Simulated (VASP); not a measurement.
# GdTiO (P-6m2) in VASP: single point with PBE

Aim: the single point of GdTiO with PBE.

All numbers are computed with VASP 6.6.1; they aren't measurements. Logs are shortened: lines on timing, memory, paths and dates and some standing lists are left out, and cuts for length are marked.

### 1 The cell of the first run

The structure is hexagonal, space group P-6m2 (No. 187). The conventional cell has a = 3.355 Å, b = 3.355 Å, c = 6.035 Å, α = 90.00°, β = 90.00°, γ = 120.00°. Gd (site symmetry -6m2) has 6 Gd at 3.35 Å and 6 Ti at 3.59 Å and 6 O at 3.59 Å within 4.4 Å. Within 2.6 Å of Ti (site symmetry -6m2) lie 3 O at 1.94 Å. Within 2.6 Å of O (site symmetry -6m2) lie 3 Ti at 1.94 Å.

The cell was generated, and may not be a known phase.

### 2 Single point, PBE, collinear spin, ferromagnetic start

The input, INCAR:

```
PREC = Accurate ; ENCUT = 520
EDIFF = 1E-7 ; ISMEAR = 0
SIGMA = 0.1 ; LREAL = F
LASPH = T ; NELM = 150
ALGO = Normal ; ISIF = 2
LWAVE = F ; LCHARG = F
ISPIN = 2 ; MAGMOM = 8.01 0.16 0
LORBIT = 11 ; LMAXMIX = 6
GGA = PE ; NBANDS = 29
```

The input, KPOINTS:

```
Automatic mesh
0
Gamma
  18 18 8
```

The input, POSCAR:

```
GdTiO
1.0
    3.3547188630      0.0000000000      0.0000000000
   -1.6773594315      2.9052717579      0.0000000000
    0.0000000000      0.0000000000      6.0345573753
Gd Ti O
1 1 1
Direct
    0.0000000000      0.0000000000      0.0000000000
    0.6666666667      0.3333333333      0.5000000000
    0.3333333333      0.6666666667      0.5000000000
```

Potentials or basis: VASP PAW PBE potentials, release 64 (Gd, Ti_sv, O).

Started as:

```console
$ cat potpaw_PBE.64/Gd/POTCAR potpaw_PBE.64/Ti_sv/POTCAR potpaw_PBE.64/O/POTCAR > POTCAR
$ mpirun -np 1 vasp_std > vasp.out
```

OUTCAR:

```text
PREC = Accurate
   ENCUT = 520
   EDIFF = 1E-7
   ISMEAR = 0
   LREAL = F
   LASPH = T
   NELM = 150
   ISIF = 2
   ISPIN = 2
   LORBIT = 11
   GGA = PE

 ion  position               nearest neighbor table
   1  0.000  0.000  0.000-
   2  0.667  0.333  0.500-   3 1.94   3 1.94   3 1.94
   3  0.333  0.667  0.500-   2 1.94   2 1.94   2 1.94

  LATTYP: Found a hexagonal cell.
 ALAT       =     3.3547188630
 C/A-ratio  =     1.7988265550

  Lattice vectors:

 A1 = (   3.3547188630,   0.0000000000,   0.0000000000)
 A2 = (  -1.6773594315,   2.9052717579,   0.0000000000)
 A3 = (   0.0000000000,   0.0000000000,   6.0345573753)

Analysis of symmetry for initial positions (statically):
=====================================================================
 Subroutine PRICEL returns:
 Original cell was already a primitive cell.

 Routine SETGRP: Setting up the symmetry group for a
 hexagonal supercell.

 Subroutine GETGRP returns: Found 12 space group operations
 (whereof 12 operations were pure point group operations)
 out of a pool of 24 trial point group operations.

The static configuration has the point symmetry D_3h.

Analysis of symmetry for dynamics (positions and initial velocities):
=====================================================================
 Subroutine PRICEL returns:
 Original cell was already a primitive cell.

 Routine SETGRP: Setting up the symmetry group for a
 hexagonal supercell.

 Subroutine GETGRP returns: Found 12 space group operations
 (whereof 12 operations were pure point group operations)
 out of a pool of 24 trial point group operations.

The dynamic configuration has the point symmetry D_3h.

Analysis of structural, dynamic, and magnetic symmetry:
=====================================================================
 Subroutine PRICEL returns:
 Original cell was already a primitive cell.

 Routine SETGRP: Setting up the symmetry group for a
 hexagonal supercell.

 Subroutine GETGRP returns: Found 12 space group operations
 (whereof 12 operations were pure point group operations)
 out of a pool of 24 trial point group operations.

The overall configuration has the point symmetry D_3h.

 Subroutine INISYM returns: Found 12 space group operations
 (whereof 12 operations are pure point group operations),
 and found     1 'primitive' translations
[... 120 lines left out ...]
  Thomas-Fermi vector in A             =   2.513971
   LORBIT       =     11    0 simple, 1 ext, 2 COOP (PROOUT), +10 PAW based schemes
   GGA     = PE    functional components
   LHFCALC =     F    Hartree Fock is set to
   AEXX    =    0.0000 exact exchange contribution
   IVDW    =     0    specifies the selected vdW correction
   LEPSILON=     F    determine dielectric tensor
   LRPA    =     F    only Hartree local field effects (RPA)
 spin polarized calculation
 Gauss-broadening in eV      SIGMA  =   0.10
  energy-cutoff  :      520.00
  volume of cell :       58.82
 maximum number of plane-waves:      1603
 NGX is ok and might be reduce to    28

 number of electron      35.9999995 magnetization       7.6311345

 Free energy of the ion-electron system (eV)
  ---------------------------------------------------
  ext. energy  EPLUGINS =         0.00000000
  ---------------------------------------------------
  free energy    TOTEN  =       -28.28886261 eV

  energy without entropy =      -28.27100276  energy(sigma->0) =      -28.27993268

 E-fermi :   5.1691     XC(G=0): -10.4726

 val. band max:        5.1675888083   @ k =   0.2222   0.0556   0.1250
 cond. band min:       5.1691488334   @ k =   0.2778   0.0556   0.0000
 fundamental gap:      0.0015600251
 Fermi energy:         5.1690969620

 spin component 1

 k-point     1 :       0.0000    0.0000    0.0000
  band No.  band energies     occupation
      1     -52.5955      1.00000
      2     -40.1333      1.00000
      3     -28.8646      1.00000
      4     -28.8646      1.00000
      5     -28.7618      1.00000
      6     -17.5958      1.00000
[... 757 lines left out ...]
     28       8.3432      0.00000
     29       8.5336      0.00000

 [... further k-points ...]

 spin component 2

 k-point     1 :       0.0000    0.0000    0.0000
  band No.  band energies     occupation
      1     -52.5458      1.00000
      2     -36.9121      1.00000
      3     -28.8106      1.00000
      4     -28.8106      1.00000
      5     -28.7190      1.00000
      6     -15.3059      1.00000
[... 757 lines left out ...]
     28       9.2932      0.00000
     29       9.3002      0.00000

 [... further k-points ...]

------------------------ aborting loop because EDIFF is reached ----------------------------------------

  FORCE on cell =-STRESS in cart. coord.  units (eV):
  Direction    XX          YY          ZZ          XY          YZ          ZX
  --------------------------------------------------------------------------------------
  -------------------------------------------------------------------------------------
  Total        0.1563662      0.1563662     -0.0028756      0.0000000      0.0000000      0.0000000
  in kB        4.2595634      4.2595634     -0.0783332      0.0000000      0.0000000      0.0000000
  external PRESSURE =       2.8135978 kB  Pullay stress =       0.0000000 kB

 VOLUME and BASIS-vectors are now :
 -----------------------------------------------------------------------------
  energy-cutoff  :      520.00
  volume of cell :       58.82
      direct lattice vectors                 reciprocal lattice vectors
     3.354718863  0.000000000  0.000000000     0.298087572  0.172100940  0.000000000
    -1.677359431  2.905271758  0.000000000     0.000000000  0.344201880  0.000000000
     0.000000000  0.000000000  6.034557375     0.000000000  0.000000000  0.165712237

 POSITION                                       TOTAL-FORCE (eV/Angst)
 -----------------------------------------------------------------------------------
      0.00000      0.00000      0.00000         0.000000      0.000000      0.000000
      1.67736      0.96842      3.01728        -0.000000      0.000000      0.000000
     -0.00000      1.93685      3.01728         0.000000      0.000000      0.000000
 -----------------------------------------------------------------------------------
    total drift:                               -0.000001      0.000001      0.000000

  FREE ENERGIE OF THE ION-ELECTRON SYSTEM (eV)
  ---------------------------------------------------
  free  energy   TOTEN  =       -28.2888626074 eV

  energy  without entropy=      -28.2710027595  energy(sigma->0) =      -28.27993268

 total charge

# of ion       s       p       d       f       tot
--------------------------------------------------
    1        2.077   5.545   0.644   6.999  15.264
    2        2.202   6.145   1.946   0.000  10.292
    3        1.578   3.459   0.000   0.000   5.037
--------------------------------------------------
tot          5.857  15.148   2.590   6.999  30.593

 magnetization (x)

# of ion       s       p       d       f       tot
--------------------------------------------------
    1        0.008  -0.066   0.234   6.794   6.970
    2       -0.003   0.006   0.047   0.000   0.050
    3        0.002   0.004   0.000   0.000   0.006
--------------------------------------------------
tot          0.006  -0.056   0.281   6.794   7.026
```

Run time: 40 min. Hardware: 1 thread of Oxide Virtual Turin-like, shared host; peak memory 0.61 GiB.

What came out:

| Property | Result |
| --- | --- |
| Free energy | -28.2889 eV |
| Pressure | 0.3 GPa |
| Net moment | 7.63 μB per cell |
| Site moments | Gd +6.97; Ti +0.05; O +0.01 μB |
| Valence electrons inside the program's atomic spheres | Gd 15.26; Ti 10.29; O 5.04 |

Caveat: spin-orbit coupling is left out, which moves the levels of the heavy elements; a cell with one magnetic atom can't hold antiferromagnetic order, which such compounds often take; semilocal functionals describe open f shells poorly, which spoils levels, moments and volumes. The state reached can hang on the start; a lower one may exist.
